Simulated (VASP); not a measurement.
W, 3 atoms in the cell. The cell holds a slab with vacuum, 3 atoms: a = 3.249 Å, b = 3.249 Å, c = 22.041 Å, α = 90.00°, β = 90.00°, γ = 90.00°. 

```yaml
Program: VASP 6.6.1
Task: single point
Functional: PBE
Potentials_or_basis: VASP PAW PBE potentials, release 64 (W_sv)
Cutoff: 400 eV
k_mesh: 10 × 10 × 1
Occupations: methfessel-paxton, width 0.1 eV
Spin: no spin polarisation
Dipole_correction: yes
Further_INCAR_settings: ALGO = Normal; EDIFF = 1e-06; NBANDS = 28; NELMDL = -8
```

Potentials or basis: VASP PAW PBE potentials, release 64 (W_sv).

Launch:

```console
$ cat potpaw_PBE.64/W_sv/POTCAR > POTCAR
$ mpirun -np 1 vasp_std > vasp.out
```

Hardware: 1 thread of Intel Xeon 8481C, on a shared host.

Task: Estimate the wall time of this run.

Result: It took 3.9 min on 1 thread of Intel Xeon 8481C (shared host), peak memory 0.28 GiB. Counts: scf iterations 27, k points 21.
